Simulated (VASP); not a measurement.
# ZnSe (P1) in VASP: single point with PBEsol

Aim: the single point of ZnSe with PBEsol.

Everything below comes from runs of VASP 6.6.1. Logs are shortened: lines on timing, memory, paths and dates and some standing lists are left out, and cuts for length are marked.

### Step 1. The cell of the first run

The typed cell holds 2 atoms: a = 4.008 Å, b = 4.008 Å, c = 4.008 Å, α = 60.00°, β = 60.00°, γ = 60.00°.

### Step 2. Single point, PBEsol (one atom moved)

File INCAR:

```
SYSTEM = ZnSe
PREC = Accurate ; ENCUT = 520
EDIFF = 1E-7 ; ISMEAR = 0
SIGMA = 0.02 ; LREAL = .False.
LASPH = .True. ; NELM = 100
ALGO = Normal ; ISIF = 2
LWAVE = .False. ; LCHARG = .False.
GGA = PS ; NBANDS = 16
```

File KPOINTS:

```
regular mesh
0
Gamma
  8 8 8
  0 0 0
```

File POSCAR:

```
ZnSe
1.0
    0.0000000000      2.8338000000      2.8338000000
    2.8338000000      0.0000000000      2.8338000000
    2.8338000000      2.8338000000      0.0000000000
Zn Se
1 1
Direct
   -0.0186745712     -0.0305808455      0.0369786153
    0.7500000000      0.7500000000      0.7500000000
```

Potentials or basis: VASP PAW PBE potentials, release 64 (Zn, Se).

Launch:

```
> cat potpaw_PBE.64/Zn/POTCAR potpaw_PBE.64/Se/POTCAR > POTCAR
> mpirun -np 1 vasp_std > vasp.out
```

OUTCAR:

```text
SYSTEM = ZnSe
   PREC = Accurate
   ENCUT = 520
   EDIFF = 1E-7
   ISMEAR = 0
   LREAL = .False.
   LASPH = .True.
   NELM = 100
   ISIF = 2
   GGA = PS

 ion  position               nearest neighbor table
   1  0.981  0.969  0.037-   2 2.33   2 2.42   2 2.52   2 2.56
   2  0.750  0.750  0.750-   1 2.33   1 2.42   1 2.52   1 2.56

  LATTYP: Found a face centered cubic cell.
 ALAT       =     5.6676000000

  Lattice vectors:

 A1 = (   0.0000000000,   2.8338000000,   2.8338000000)
 A2 = (   2.8338000000,   0.0000000000,   2.8338000000)
 A3 = (   2.8338000000,   2.8338000000,   0.0000000000)

Analysis of symmetry for initial positions (statically):
=====================================================================
 Subroutine PRICEL returns:
 Original cell was already a primitive cell.

 Routine SETGRP: Setting up the symmetry group for a
 face centered cubic supercell.

 Subroutine GETGRP returns: Found  1 space group operations
 (whereof  1 operations were pure point group operations)
 out of a pool of 48 trial point group operations.

The static configuration has the point symmetry C_1 .

Analysis of symmetry for dynamics (positions and initial velocities):
=====================================================================
 Subroutine PRICEL returns:
 Original cell was already a primitive cell.

 Routine SETGRP: Setting up the symmetry group for a
 face centered cubic supercell.

 Subroutine GETGRP returns: Found  1 space group operations
 (whereof  1 operations were pure point group operations)
 out of a pool of 48 trial point group operations.

The dynamic configuration has the point symmetry C_1 .

 Subroutine INISYM returns: Found  1 space group operations
 (whereof  1 operations are pure point group operations),
 and found     1 'primitive' translations

----------------------------------------------------------------------------------------

                                     Primitive cell

  volume of cell :      45.5132

  direct lattice vectors                    reciprocal lattice vectors
     0.000000000  2.833800000  2.833800000    -0.176441527  0.176441527  0.176441527
     2.833800000  0.000000000  2.833800000     0.176441527 -0.176441527  0.176441527
     2.833800000  2.833800000  0.000000000     0.176441527  0.176441527 -0.176441527

  length of vectors
     4.007598393  4.007598393  4.007598393     0.305605690  0.305605690  0.305605690

[... 73 lines left out ...]
   ICHARG =      2    charge: 1-file 2-atom 10-const
   ISPIN  =      1    spin polarized calculation?
   LNONCOLLINEAR =      F non collinear calculations
   LSORBIT =      F    spin-orbit coupling
   LASPH  =      T    aspherical Exc in radial PAW
   ENCUT  =  520.0 eV  38.22 Ry    6.18 a.u.   7.45  7.45  7.45*2*pi/ulx,y,z
   NELM   =    100;   NELMIN=  2; NELMDL= -5     # of ELM steps
   EDIFF  = 0.1E-06   stopping-criterion for ELM
   LREAL  =      F    real-space projection
   EDIFFG = 0.1E-05   stopping-criterion for IOM
   NSW    =      0    number of steps for IOM
   IBRION =     -1    ionic relax: 0-MD 1-quasi-New 2-CG
   NFREE  =      0    steps in history (QN), initial steepest desc. (CG)
   ISIF   =      2    stress and relaxation
   ISYM   =      2    0-nonsym 1-usesym 2-fastsym
   POTIM  = 0.5000    time-step for ionic-motion
   TEBEG  =    0.0;   TEEND  =   0.0 temperature during run
   PSTRESS=    0.0 pullay stress
   NELECT =      18.0000    total number of electrons
   NUPDOWN=      -1.0000    fix difference up-down
   EMIN   =  10.00;   EMAX   =-10.00  energy-range for DOS
   EFERMI =   0.00;   METHOD = LEGACY
   ISMEAR =     0;   SIGMA  =   0.02  broadening in eV -4-tet -1-fermi 0-gaus
   EFERMI_NEDOS =   21; number of points for ismear=-14 and -15
   IALGO  =     38    algorithm
   IMIX   =      4    mixing-type and parameters
     AMIX     =   0.40;   BMIX     =  1.00
     AMIX_MAG =   1.60;   BMIX_MAG =  1.00
  volume/ion in A,a.u.               =      22.76       153.57
  Fermi-wavevector in a.u.,A,eV,Ry     =   1.201673  2.270834 19.647073  1.444019
  Thomas-Fermi vector in A             =   2.337476
   LORBIT       =      0    0 simple, 1 ext, 2 COOP (PROOUT), +10 PAW based schemes
   GGA     = PS    functional components
   LHFCALC =     F    Hartree Fock is set to
   AEXX    =    0.0000 exact exchange contribution
   IVDW    =     0    specifies the selected vdW correction
   LEPSILON=     F    determine dielectric tensor
   LRPA    =     F    only Hartree local field effects (RPA)
 non-spin polarized calculation
 Gauss-broadening in eV      SIGMA  =   0.02
  energy-cutoff  :      520.00
  volume of cell :       45.51
 maximum number of plane-waves:      1243
 NGX is ok and might be reduce to    30
   NGX = 15   NGY = 15   NGZ = 15

 number of electron      18.0000005 magnetization

 Free energy of the ion-electron system (eV)
  ---------------------------------------------------
  ext. energy  EPLUGINS =         0.00000000
  ---------------------------------------------------
  free energy    TOTEN  =        -6.70704885 eV

  energy without entropy =       -6.70704885  energy(sigma->0) =       -6.70704885

 E-fermi :   1.7225     XC(G=0):  -9.5253

 val. band max:        1.6174038500   @ k =   0.0000   0.0000   0.0000
 cond. band min:       2.6727782111   @ k =   0.0000   0.0000   0.0000
 fundamental gap:      1.0553743611
 Fermi energy:         1.7224966484

 k-point     1 :       0.0000    0.0000    0.0000
  band No.  band energies     occupation
      1     -11.8181      2.00000
      2      -5.1931      2.00000
      3      -5.1010      2.00000
      4      -5.0260      2.00000
      5      -4.7350      2.00000
      6      -4.7293      2.00000
[... 433 lines left out ...]
      3      -5.0595      2.00000
      4      -4.9549      2.00000
      5      -4.7502      2.00000
      6      -4.7247      2.00000
[... 8 lines left out ...]
     15      12.8867      0.00000
     16      13.5341      0.00000

 [... further k-points ...]
[... 5 lines left out ...]
  --------------------------------------------------------------------------------------
  -------------------------------------------------------------------------------------
  Total       -0.0154107     -0.0347236     -0.1555165      0.7655808     -0.2388579     -0.3383284
  in kB       -0.5424929     -1.2223549     -5.4745616     26.9503262     -8.4083858    -11.9099911
  external PRESSURE =      -2.4131365 kB  Pullay stress =       0.0000000 kB

 VOLUME and BASIS-vectors are now :
 -----------------------------------------------------------------------------
  energy-cutoff  :      520.00
  volume of cell :       45.51
      direct lattice vectors                 reciprocal lattice vectors
     0.000000000  2.833800000  2.833800000    -0.176441527  0.176441527  0.176441527
     2.833800000  0.000000000  2.833800000     0.176441527 -0.176441527  0.176441527
     2.833800000  2.833800000  0.000000000     0.176441527  0.176441527 -0.176441527

 POSITION                                       TOTAL-FORCE (eV/Angst)
 -----------------------------------------------------------------------------------
      2.85193      2.88567      5.52802        -0.254010     -0.354416      0.783433
      4.25070      4.25070      4.25070         0.254010      0.354416     -0.783433
 -----------------------------------------------------------------------------------
    total drift:                               -0.000731     -0.000370     -0.000073

  FREE ENERGIE OF THE ION-ELECTRON SYSTEM (eV)
  ---------------------------------------------------
  free  energy   TOTEN  =        -6.7070488547 eV

  energy  without entropy=       -6.7070488547  energy(sigma->0) =       -6.70704885
```

OSZICAR:

```text
N       E                     dE             d eps       ncg     rms          rms(c)
DAV:   1     0.854205470388E+02    0.85421E+02   -0.85672E+03  8328   0.131E+03
DAV:   2    -0.151419968594E+01   -0.86935E+02   -0.81394E+02  9384   0.251E+02
DAV:   3    -0.697753591681E+01   -0.54633E+01   -0.54421E+01 10064   0.613E+01
DAV:   4    -0.702160786279E+01   -0.44072E-01   -0.44067E-01 10248   0.584E+00
DAV:   5    -0.702181362275E+01   -0.20576E-03   -0.20576E-03 10424   0.365E-01    0.478E+00
DAV:   6    -0.672994687572E+01    0.29187E+00   -0.64910E-01 11264   0.274E+01    0.370E+00
DAV:   7    -0.670995133450E+01    0.19996E-01   -0.16870E-01 10136   0.388E+00    0.161E+00
DAV:   8    -0.670721542112E+01    0.27359E-02   -0.40669E-03 11088   0.700E-01    0.436E-01
DAV:   9    -0.670700073038E+01    0.21469E-03   -0.89989E-04  9720   0.295E-01    0.650E-02
DAV:  10    -0.670706174065E+01   -0.61010E-04   -0.21606E-04 10672   0.167E-01    0.222E-02
DAV:  11    -0.670704834419E+01    0.13396E-04   -0.38656E-05 11504   0.832E-02    0.367E-03
DAV:  12    -0.670704875232E+01   -0.40813E-06   -0.55739E-06 10360   0.157E-02    0.229E-03
DAV:  13    -0.670704886393E+01   -0.11161E-06   -0.17328E-07 10624   0.298E-03    0.785E-04
DAV:  14    -0.670704885474E+01    0.91916E-08   -0.13120E-08  7360   0.822E-04
   1 F= -.67070489E+01 E0= -.67070489E+01  d E =-.224789E-16
```

stdout:

```text
POSCAR found type information on POSCAR ZnSe
 POSCAR found :  2 types and       2 ions
 scaLAPACK will be used
 -----------------------------------------------------------------------------
|                                                                             |
|                                                                             |
|     You enforced a specific xc type in the INCAR file but a different       |
|     I HOPE YOU KNOW WHAT YOU ARE DOING!                                     |
|                                                                             |
 -----------------------------------------------------------------------------

 LDA part: xc-table for (Slater+PW92), standard interpolation
 POSCAR, INCAR and KPOINTS ok, starting setup
 FFT: planning ... GRIDC
 FFT: planning ... GRID_SOFT
 FFT: planning ... GRID
 WAVECAR not read
 entering main loop
```

It took 4.2 min on 1 thread of Intel Xeon 8259CL, shared host; peak memory 0.33 GiB.

Results:

```
Free energy            : -6.7070 eV
Pressure               : -0.2 GPa
Largest force          : 0.897 eV/Å
Band gap on the k mesh : 1.06 eV
```

Forces in eV/Å, atoms in the order of the input:
```
Zn  -0.254 -0.354  0.783
Se   0.254  0.354 -0.783
```

Stress tensor (GPa, compression positive):
```
-0.05  2.70 -1.19
 2.70 -0.12 -0.84
-1.19 -0.84 -0.55
```

Caveat: the cell differs from its parent crystal (one atom moved); the PAW data sets were made with another functional, which shifts forces and pressure a little.
